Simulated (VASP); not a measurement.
# TlSbO2 (R-3m) in VASP: notebook

TlSbO2 is run at these levels: PBE; tasks: single point.

Everything below comes from runs of VASP 6.6.1. Logs are shortened: lines on timing, memory, paths and dates and some standing lists are left out, and cuts for length are marked.

### Step 1. The cell of the first run

The structure is trigonal, space group R-3m (No. 166). Conventional cell: a = 3.545 Å, b = 3.545 Å, c = 19.722 Å, α = 90.00°, β = 90.00°, γ = 120.00°. Within 3.9 Å of Tl (site symmetry -3m) lie 6 O at 2.93 Å and 6 Tl at 3.54 Å and 6 Sb at 3.87 Å. Sb (site symmetry -3m) has 6 O at 2.37 Å within 3.1 Å. Within 3.2 Å of O (site symmetry 3m) lie 3 Sb at 2.37 Å and 3 Tl at 2.93 Å and 3 O at 3.14 Å.

### Step 2. Single point, PBE

INCAR reads:

```
SYSTEM = TlSbO2
PREC = Accurate
ENCUT = 520
EDIFF = 1E-6
ISMEAR = -1
SIGMA = 0.02
LREAL = .FALSE.
LASPH = .TRUE.
NELM = 100
ALGO = Normal
ISIF = 2
LWAVE = .FALSE.
LCHARG = .FALSE.
GGA = PE
NBANDS = 23
```

KPOINTS reads:

```
regular mesh
0
G
  8 8 8
  0 0 0
```

POSCAR reads:

```
TlSbO2
1.0
    1.7724142894      1.0233038671      6.5739521575
   -1.7724142894      1.0233038671      6.5739521575
    0.0000000000     -2.0466077342      6.5739521575
Tl Sb O
1 1 2
Direct
    1.0000000000      0.0000000000      0.0000000000
    0.5000000000      0.5000000000      0.5000000000
    0.2271168170      0.2271168170      0.2271168170
    0.7728831830      0.7728831830      0.7728831830
```

Potentials or basis: VASP PAW PBE potentials, release 64 (Tl_d, Sb, O).

The run is started by

```console
cat potpaw_PBE.64/Tl_d/POTCAR potpaw_PBE.64/Sb/POTCAR potpaw_PBE.64/O/POTCAR > POTCAR
mpirun -np 1 vasp_std > vasp.out
```

OUTCAR:

```text
SYSTEM = TlSbO2
   PREC = Accurate
   ENCUT = 520
   EDIFF = 1E-6
   ISMEAR = -1
   LREAL = .FALSE.
   LASPH = .TRUE.
   NELM = 100
   ISIF = 2
   GGA = PE

 ion  position               nearest neighbor table
   1  0.000  0.000  0.000-   4 2.93   3 2.93   4 2.93   4 2.93   3 2.93   3 2.93   2 3.87   2 3.87
                             2 3.87   2 3.87   2 3.87   2 3.87
   2  0.500  0.500  0.500-   3 2.37   4 2.37   3 2.37   3 2.37   4 2.37   4 2.37   1 3.87   1 3.87
                             1 3.87   1 3.87   1 3.87   1 3.87
   3  0.227  0.227  0.227-   2 2.37   2 2.37   2 2.37   1 2.93   1 2.93   1 2.93
   4  0.773  0.773  0.773-   2 2.37   2 2.37   2 2.37   1 2.93   1 2.93   1 2.93

  LATTYP: Found a trigonal (rhomboedric) cell.
 ALAT       =     6.8851615948
 COS(alpha) =     0.8674645046

  Lattice vectors:

 A1 = (   1.7724142894,   1.0233038671,   6.5739521575)
 A2 = (  -1.7724142894,   1.0233038671,   6.5739521575)
 A3 = (   0.0000000000,  -2.0466077342,   6.5739521575)

Analysis of symmetry for initial positions (statically):
=====================================================================
 Subroutine PRICEL returns:
 Original cell was already a primitive cell.

 Routine SETGRP: Setting up the symmetry group for a
 trigonal (rhombohedral) supercell.

 Subroutine GETGRP returns: Found 12 space group operations
 (whereof 12 operations were pure point group operations)
 out of a pool of 12 trial point group operations.

The static configuration has the point symmetry D_3d.

Analysis of symmetry for dynamics (positions and initial velocities):
=====================================================================
 Subroutine PRICEL returns:
 Original cell was already a primitive cell.

 Routine SETGRP: Setting up the symmetry group for a
 trigonal (rhombohedral) supercell.

 Subroutine GETGRP returns: Found 12 space group operations
 (whereof 12 operations were pure point group operations)
 out of a pool of 12 trial point group operations.

The dynamic configuration has the point symmetry D_3d.

 Subroutine INISYM returns: Found 12 space group operations
 (whereof 12 operations are pure point group operations),
 and found     1 'primitive' translations

----------------------------------------------------------------------------------------

                                     Primitive cell

  volume of cell :      71.5398

  direct lattice vectors                    reciprocal lattice vectors
     1.772414289  1.023303867  6.573952157     0.282101088  0.162871139  0.050705166
    -1.772414289  1.023303867  6.573952157    -0.282101088  0.162871139  0.050705166
     0.000000000 -2.046607734  6.573952157     0.000000000 -0.325742279  0.050705166

  length of vectors
     6.885161595  6.885161595  6.885161595     0.329665051  0.329665051  0.329665051

  position of ions in fractional coordinates (direct lattice)
     0.000000000  0.000000000  0.000000000
     0.500000000  0.500000000  0.500000000
     0.227116817  0.227116817  0.227116817
     0.772883183  0.772883183  0.772883183

  ion indices of the primitive-cell ions
   primitive index   ion index
                 1           1
                 2           2
                 3           3
                 4           4

----------------------------------------------------------------------------------------

 KPOINTS: regular mesh

Automatic generation of k-mesh.
 Grid dimensions read from file:
 generate k-points for:    8    8    8

 Generating k-lattice:

  Cartesian coordinates                     Fractional coordinates (reciprocal lattice)
     0.035262636  0.020358892  0.006338146     0.125000000  0.000000000 -0.000000000
    -0.035262636  0.020358892  0.006338146     0.000000000  0.125000000 -0.000000000
     0.000000000 -0.040717785  0.006338146    -0.000000000 -0.000000000  0.125000000

  Length of vectors
     0.041208131  0.041208131  0.041208131

  Shift w.r.t. Gamma in fractional coordinates (k-lattice)
     0.000000000  0.000000000  0.000000000

 Subroutine IBZKPT returns following result:
 ===========================================

 Found     65 irreducible k-points:

 Following reciprocal coordinates:
            Coordinates               Weight
  0.000000  0.000000  0.000000      1.000000
  0.125000  0.000000  0.000000      6.000000
  0.250000  0.000000  0.000000      6.000000
  0.375000  0.000000 -0.000000      6.000000
  0.500000  0.000000  0.000000      3.000000
  0.125000  0.125000  0.000000      6.000000
[... 16 lines left out ...]
  0.250000  0.125000  0.125000      6.000000
  0.375000  0.125000  0.125000      6.000000
 [... further k-points ...]
   k-points           NKPTS =     65   k-points in BZ     NKDIM =     65   number of bands    NBANDS=     23
   number of dos      NEDOS =    301   number of ions     NIONS =      4
   total plane-waves  NPLWV = 157464
   dimension x,y,z NGX =    54 NGY =   54 NGZ =   54
   dimension x,y,z NGXF=   108 NGYF=  108 NGZF=  108
   ions per type =               1   1   2
   NGX,Y,Z   is equivalent  to a cutoff of  13.04, 13.04, 13.04 a.u.
   NGXF,Y,Z  is equivalent  to a cutoff of  26.08, 26.08, 26.08 a.u.
 SYSTEM =  TlSbO2
   PREC   = accura    normal or accurate (medium, high low for compatibility)
   ISTART =      0    job   : 0-new  1-cont  2-samecut
   ICHARG =      2    charge: 1-file 2-atom 10-const
   ISPIN  =      1    spin polarized calculation?
   LNONCOLLINEAR =      F non collinear calculations
   LSORBIT =      F    spin-orbit coupling
   LASPH  =      T    aspherical Exc in radial PAW
   ENCUT  =  520.0 eV  38.22 Ry    6.18 a.u.  12.80 12.80 12.80*2*pi/ulx,y,z
   NELM   =    100;   NELMIN=  2; NELMDL= -5     # of ELM steps
   EDIFF  = 0.1E-05   stopping-criterion for ELM
   LREAL  =      F    real-space projection
   EDIFFG = 0.1E-04   stopping-criterion for IOM
   NSW    =      0    number of steps for IOM
   IBRION =     -1    ionic relax: 0-MD 1-quasi-New 2-CG
   NFREE  =      0    steps in history (QN), initial steepest desc. (CG)
   ISIF   =      2    stress and relaxation
   ISYM   =      2    0-nonsym 1-usesym 2-fastsym
   POTIM  = 0.5000    time-step for ionic-motion
   TEBEG  =    0.0;   TEEND  =   0.0 temperature during run
   PSTRESS=    0.0 pullay stress
   NELECT =      30.0000    total number of electrons
   NUPDOWN=      -1.0000    fix difference up-down
   EMIN   =  10.00;   EMAX   =-10.00  energy-range for DOS
   EFERMI =   0.00;   METHOD = LEGACY
   ISMEAR =    -1;   SIGMA  =   0.02  broadening in eV -4-tet -1-fermi 0-gaus
   EFERMI_NEDOS =   21; number of points for ismear=-14 and -15
   IALGO  =     38    algorithm
   IMIX   =      4    mixing-type and parameters
     AMIX     =   0.40;   BMIX     =  1.00
     AMIX_MAG =   1.60;   BMIX_MAG =  1.00
  volume/ion in A,a.u.               =      17.88       120.69
  Fermi-wavevector in a.u.,A,eV,Ry     =   1.225367  2.315607 20.429464  1.501523
  Thomas-Fermi vector in A             =   2.360407
   LORBIT       =      0    0 simple, 1 ext, 2 COOP (PROOUT), +10 PAW based schemes
   GGA     = PE    functional components
   LHFCALC =     F    Hartree Fock is set to
   AEXX    =    0.0000 exact exchange contribution
   IVDW    =     0    specifies the selected vdW correction
   LEPSILON=     F    determine dielectric tensor
   LRPA    =     F    only Hartree local field effects (RPA)
 non-spin polarized calculation
  energy-cutoff  :      520.00
  volume of cell :       71.54
 maximum number of plane-waves:      1975
 NGX is ok and might be reduce to    54

 number of electron      30.0000002 magnetization

 Free energy of the ion-electron system (eV)
  ---------------------------------------------------
  ext. energy  EPLUGINS =         0.00000000
  ---------------------------------------------------
  free energy    TOTEN  =       -19.45591024 eV

  energy without entropy =      -19.45480924  energy(sigma->0) =      -19.45535974

 E-fermi :   6.3181     XC(G=0): -10.2776

 val. band max:        6.2928468369   @ k =  -0.2500   0.2500   0.0000
 cond. band min:       6.3286615044   @ k =  -0.3750  -0.3750   0.1250
 fundamental gap:      0.0358146675
 Fermi energy:         6.3181403159

 k-point     1 :       0.0000    0.0000    0.0000
  band No.  band energies     occupation
      1     -12.2971      2.00000
      2     -11.2591      2.00000
      3      -4.9873      2.00000
      4      -4.9671      2.00000
      5      -4.9671      2.00000
      6      -4.6556      2.00000
[... 15 lines left out ...]
     22      16.3050      0.00000
     23      17.0478      0.00000

 k-point     2 :       0.1250    0.0000    0.0000
  band No.  band energies     occupation
      1     -12.1972      2.00000
      2     -11.2262      2.00000
      3      -4.9961      2.00000
      4      -4.9263      2.00000
      5      -4.9151      2.00000
      6      -4.6839      2.00000
[... 15 lines left out ...]
     22      15.3765      0.00000
     23      16.3554      0.00000

 k-point     3 :       0.2500    0.0000    0.0000
  band No.  band energies     occupation
      1     -11.9323      2.00000
      2     -11.1551      2.00000
      3      -5.0570      2.00000
      4      -4.8072      2.00000
      5      -4.7869      2.00000
      6      -4.7515      2.00000
[... 15 lines left out ...]
     22      14.2974      0.00000
     23      16.6082      0.00000
[... 495 lines left out ...]
 k-point    23 :       0.2500    0.1250    0.1250
  band No.  band energies     occupation
      1     -12.1910      2.00000
      2     -11.2347      2.00000
      3      -4.9975      2.00000
      4      -4.9255      2.00000
      5      -4.9151      2.00000
      6      -4.6860      2.00000
[... 15 lines left out ...]
     22      15.2341      0.00000
     23      16.6877      0.00000

 k-point    24 :       0.3750    0.1250    0.1250
  band No.  band energies     occupation
      1     -11.9279      2.00000
      2     -11.1600      2.00000
      3      -5.0603      2.00000
      4      -4.8064      2.00000
      5      -4.7869      2.00000
      6      -4.7579      2.00000
[... 15 lines left out ...]
     22      14.0202      0.00000
     23      17.3617      0.00000

 [... further k-points ...]

------------------------ aborting loop because EDIFF is reached ----------------------------------------

  FORCE on cell =-STRESS in cart. coord.  units (eV):
  Direction    XX          YY          ZZ          XY          YZ          ZX
  --------------------------------------------------------------------------------------
  -------------------------------------------------------------------------------------
  Total       -0.2387552     -0.2387552     -0.1987050     -0.0000000      0.0000000      0.0000000
  in kB       -5.3470685     -5.3470685     -4.4501201     -0.0000000      0.0000000      0.0000000
  external PRESSURE =      -5.0480857 kB  Pullay stress =       0.0000000 kB

 VOLUME and BASIS-vectors are now :
 -----------------------------------------------------------------------------
  energy-cutoff  :      520.00
  volume of cell :       71.54
      direct lattice vectors                 reciprocal lattice vectors
     1.772414289  1.023303867  6.573952157     0.282101088  0.162871139  0.050705166
    -1.772414289  1.023303867  6.573952157    -0.282101088  0.162871139  0.050705166
     0.000000000 -2.046607734  6.573952157     0.000000000 -0.325742279  0.050705166

 POSITION                                       TOTAL-FORCE (eV/Angst)
 -----------------------------------------------------------------------------------
      0.00000      0.00000      0.00000         0.000000      0.000000      0.000000
      0.00000      0.00000      9.86093        -0.000000      0.000000      0.000000
      0.00000      0.00000      4.47917         0.000000     -0.000000     -0.041420
      0.00000      0.00000     15.24269         0.000000      0.000000      0.041420
 -----------------------------------------------------------------------------------
    total drift:                               -0.000000     -0.000000      0.000000

  FREE ENERGIE OF THE ION-ELECTRON SYSTEM (eV)
  ---------------------------------------------------
  free  energy   TOTEN  =       -19.4559102382 eV

  energy  without entropy=      -19.4548092438  energy(sigma->0) =      -19.45535974
```

Run time: 2.7 min. Hardware: 1 thread of Intel Xeon 6975P-C (Granite Rapids), shared host; peak memory 0.44 GiB.

What came out:

- Free energy: -19.4559 eV
- Pressure: -0.5 GPa
- Largest force: 0.041 eV/Å
- Band gap on the k mesh: zero (bands 15 and 16 overlap by 0.08 eV)

Forces on the atoms (eV/Å):
```
Tl   0.000  0.000  0.000
Sb   0.000  0.000  0.000
O    0.000  0.000 -0.041
O    0.000  0.000  0.041
```

Caveat: spin-orbit coupling is left out, which moves the levels of the heavy elements.

### Step 3. Single point, PBE (18.42 Å³/atom)

This run uses another cell than the first one, of 18.42 Å³/atom.

INCAR reads:

```
PREC = Accurate
ENCUT = 520
EDIFF = 1E-7
ISMEAR = -1
SIGMA = 0.02
LREAL = False
LASPH = True
NELM = 100
ALGO = Normal
ISIF = 2
LWAVE = False
LCHARG = False
GGA = PE
NBANDS = 23
```

KPOINTS reads:

```
Automatic mesh
0
Gamma
  8 8 8
```

POSCAR reads:

```
TlSbO2
1.0
    1.7899640871      1.0334362475      6.6390450260
   -1.7899640871      1.0334362475      6.6390450260
    0.0000000000     -2.0668724950      6.6390450260
Tl Sb O
1 1 2
Direct
    1.0000000000      0.0000000000      0.0000000000
    0.5000000000      0.5000000000      0.5000000000
    0.2271168170      0.2271168170      0.2271168170
    0.7728831830      0.7728831830      0.7728831830
```

Potentials or basis: VASP PAW PBE potentials, release 64 (Tl_d, Sb, O).

The run is started by

```console
cat potpaw_PBE.64/Tl_d/POTCAR potpaw_PBE.64/Sb/POTCAR potpaw_PBE.64/O/POTCAR > POTCAR
mpirun -np 1 vasp_std > vasp.out
```

Wall time 3 min (1 thread of Intel Xeon 6975P-C (Granite Rapids), shared host); peak memory 0.44 GiB.

Results (log left out):

```yaml
Free_energy: -19.4348 eV
Pressure: -2.8 GPa
Largest_force: 0.154 eV/Å
Band_gap_on_the_k_mesh: zero (bands 15 and 16 overlap by 0.02 eV)
```

Forces on the atoms (eV/Å):
```
Tl   0.000  0.000  0.000
Sb   0.000  0.000  0.000
O    0.000  0.000 -0.154
O    0.000  0.000  0.154
```

Stress tensor (GPa, compression positive):
```
-2.94  0.00  0.00
 0.00 -2.94  0.00
 0.00  0.00 -2.61
```

Levels at points of the mesh, in eV from the Fermi level:
```csv
k point,band 13,band 14,band 15,band 16,band 17,band 18
"(0.00, 0.00, 0.00)",-2.59,-2.59,-0.40,-0.05,4.32,4.32
"(0.50, 0.00, 0.00)",-2.55,-2.33,-0.91,0.93,2.19,4.51
"(0.50, 0.50, 0.00)",-2.42,-2.25,-0.42,0.11,2.98,4.48
"(0.50, 0.50, 0.50)",-2.63,-2.31,-1.38,1.05,4.15,4.47
```

Caveat: spin-orbit coupling is left out, which moves the levels of the heavy elements.

The gap in the log of VASP goes by the Fermi energy; the results here count the filled bands.